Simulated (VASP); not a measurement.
Input of a VASP 6.6.1 run:

File INCAR:

```
SYSTEM = RaCl2
PREC     = Accurate       ! precision mode
ENCUT    = 520            ! plane-wave cutoff, eV
EDIFF    = 1E-6           ! SCF threshold, eV
ISMEAR   = 0              ! smearing method
SIGMA    = 0.1            ! smearing width, eV
LREAL    = .False.        ! projectors in reciprocal space
LASPH    = .True.         ! aspherical terms in the spheres
NELM     = 100            ! most SCF steps
ALGO     = Normal         ! electronic algorithm
ISIF     = 2              ! what is computed and relaxed
LWAVE    = .False.        ! write WAVECAR
LCHARG   = .False.        ! write CHGCAR
GGA      = PS             ! functional
NBANDS   = 19             ! bands
```

The input KPOINTS:

```
Automatic mesh
0
Gamma
  4 4 4
  0 0 0
```

Contents of POSCAR:

```
RaCl2
1.0
    0.0000000000      3.8033498156      3.8033498156
    3.8033498156      0.0000000000      3.8033498156
    3.8033498156      3.8033498156      0.0000000000
Ra Cl
1 2
Direct
    0.0000000000      0.0000000000      0.0000000000
    0.2500000000      0.2500000000      0.2500000000
    0.7500000000      0.7500000000      0.7500000000
```

Potentials or basis: VASP PAW PBE potentials, release 64 (Ra_sv, Cl).

The run is started by

```sh
$ cat potpaw_PBE.64/Ra_sv/POTCAR potpaw_PBE.64/Cl/POTCAR > POTCAR
$ mpirun -np 1 vasp_std > vasp.out
```

Task: Estimate the pressure.

Result: -2.0 GPa.

Task: Predict the band gap on the k mesh.

Result: 4.91 eV (least direct gap 4.98 eV).

Caveat: the PAW data sets were made with another functional, which shifts forces and pressure a little; spin-orbit coupling is left out, which moves the levels of the heavy elements. A k mesh can miss the band edges.

Time and hardware: the PBEsol single point behind this (3 atoms in its input) took 30 s (wall time) on one MPI rank of Intel Xeon Platinum 8488C (Sapphire Rapids). The host was shared, so the time is rough.
